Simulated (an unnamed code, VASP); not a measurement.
## Ti4C3 in VASP and in the unnamed code

```
CELL_PARAMETERS angstrom
4.26680 0.00000 0.00000
0.00000 4.26680 0.00000
0.00000 0.00000 4.26680
ATOMIC_POSITIONS crystal
Ti 0.00000 0.00000 0.00000
Ti 0.00000 0.50000 0.50000
Ti 0.50000 0.00000 0.50000
Ti 0.50000 0.50000 0.00000
C 0.50000 0.00000 0.00000
C 0.00000 0.50000 0.00000
C 0.00000 0.00000 0.50000
```

Alike in both runs: task single point; functional PBE; k mesh 10 × 10 × 10; occupations gaussian, width 0.1 eV; no spin polarisation.

|  | VASP | unnamed code |
| --- | --- | --- |
| version | VASP 6.6.1 | unnamed code |
| potentials or method | VASP PAW PBE potentials, release 64 (Ti_sv, C) | scalar-relativistic, plane waves, PAW |
| plane-wave cutoff (eV) | 520 | 420 |
| valence electrons in the cell | 60 | 60 |

VASP gave:

* gap on the k mesh at the Fermi level (eV): none
* pressure (GPa): 7.2

Task: What did the unnamed code give for the same quantities?

Result: gap on the k mesh at the Fermi level (eV): none; pressure (GPa): 7.0.

A gap of «none» marks a metal or a gap that the smearing closes.

How long it took:

|  | VASP | unnamed code |
| --- | --- | --- |
| wall time | not given | 4.3 s |
| run on | 1 core | 1 thread |
| processor | Intel Xeon 8259CL | Intel Xeon 6975P-C (Granite Rapids) |
| launch command | `mpirun -np 1 vasp_std > vasp.out` | `dft run input.yaml --threads 1 --pin off --max-ram 2048MiB --backend cpu --events-out ev --progress --plain --runs-dir out` |

Each time is that of a single run on a shared host, so it is rough. A run may also have computed things that aren't shown. The unnamed code was a development build. These times show the scale of the cost.
